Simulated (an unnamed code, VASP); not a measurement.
Two plane-wave programs on Hf4N

File INCAR:

```
SYSTEM = Hf4N
PREC = Accurate
ENCUT = 520
EDIFF = 1E-6
ISMEAR = 0
SIGMA = 0.1
LREAL = .False.
LASPH = .True.
NELM = 60
ALGO = Normal
ISIF = 2
LWAVE = .False.
LCHARG = .False.
GGA = PE
NBANDS = 30
```

KPOINTS

```
regular mesh
0
Gamma
  12 12 12
  0 0 0
```

Contents of POSCAR:

```
Hf4N
1.0
   -2.2466700023      2.2466700023      4.5995174179
    2.2466700023     -2.2466700023      4.5995174179
    2.2466700023      2.2466700023     -4.5995174179
Hf N
4 1
Direct
    0.7586894992      0.7586894992      0.0000000000
    0.5000000000      0.0000000000      0.5000000000
    0.0000000000      0.5000000000      0.5000000000
    0.2413105008      0.2413105008      0.0000000000
    0.0000000000      0.0000000000      0.0000000000
```

Input for the unnamed code:

```yaml
crystal:
  lattice:
    - [-2.2466700023, 2.2466700023, 4.5995174179]
    - [2.2466700023, -2.2466700023, 4.5995174179]
    - [2.2466700023, 2.2466700023, -4.5995174179]
  atoms:
    - { symbol: Hf, position: [0.7586894992, 0.7586894992, 0.0] }
    - { symbol: Hf, position: [0.5, 0.0, 0.5] }
    - { symbol: Hf, position: [0.0, 0.5, 0.5] }
    - { symbol: Hf, position: [0.2413105008, 0.2413105008, 0.0] }
    - { symbol: "N", position: [0.0, 0.0, 0.0] }
basis:
  ecutwfc: 420
kpoints:
  mp_grid: { grid: [12, 12, 12] }
  band_path:
    path:
      - [[0.0, 0.0, 0.0], [0.0, 0.0, 0.5], [0.25, 0.25, 0.25], [0.0, 0.5, 0.0], [0.0, 0.0, 0.0], [0.5, 0.5, -0.5], [0.30964775, 0.69035225, -0.30964775]]
      - [[-0.30964775, 0.30964775, 0.30964775], [0.0, 0.0, 0.0]]
      - [[0.0, 0.0, 0.5], [-0.11929549, 0.11929549, 0.5]]
      - [[0.5, 0.5, -0.11929549], [0.5, 0.5, -0.5]]
    npoints: 14
hamiltonian:
  xc: pbe
scf:
  occupations: { method: gaussian, width: 0.1 }
  n_extra_bands: 12
output:
  forces: true
  stress: true
  eigenvalues: true
  populations: true
  dos: { projected: true, de: 0.02, nscf_kmesh: { grid: [15, 15, 15] } }
  bader: true
  write_density: true
  write_potential: true
  elf: true
  volumetric_format: npy
```

Alike in both runs: task single point; functional PBE; k mesh 12 × 12 × 12; occupations gaussian, width 0.1 eV; no spin polarisation.

```csv
,VASP,unnamed code
version,VASP 6.6.1,unnamed code
potentials or method,"VASP PAW PBE potentials, release 64 (Hf_pv, N)","scalar-relativistic, plane waves, PAW"
plane-wave cutoff (eV),520,420
valence electrons in the cell,45,109
```

```tsv
	VASP	unnamed code	unnamed code less VASP
gap on the k mesh at the Fermi level (eV)	none	none	-
pressure (GPa)	-0.8	0.0	+0.83
rms of the force components (eV/Å)	0.027	0.000	-0.0261
```

Atom by atom the forces differ by 0.026 eV/Å (rms over components). A gap of «none» marks a metal or a gap that the smearing closes. VASP's potentials hold 45 valence electrons a cell and the unnamed code's 109, so a difference there can come from the potentials and not from the codes.

Spin-orbit coupling is off throughout.

Run times:

|  | unnamed code | VASP |
| --- | --- | --- |
| wall time | 110 s | not given |
| run on | 1 thread | 1 core |
| processor | Intel Xeon 6985P-C (Granite Rapids) | Intel Xeon 8259CL |
| launch command | `dft run input.yaml --threads 1 --pin off --max-ram 2560MiB --backend cpu --events-out ev --progress --plain --runs-dir out` | `mpirun -np 1 vasp_std > vasp.out` |

Each run was timed once on a shared host, so it is rough. A run may also have computed things that aren't shown. The unnamed code was a development build.
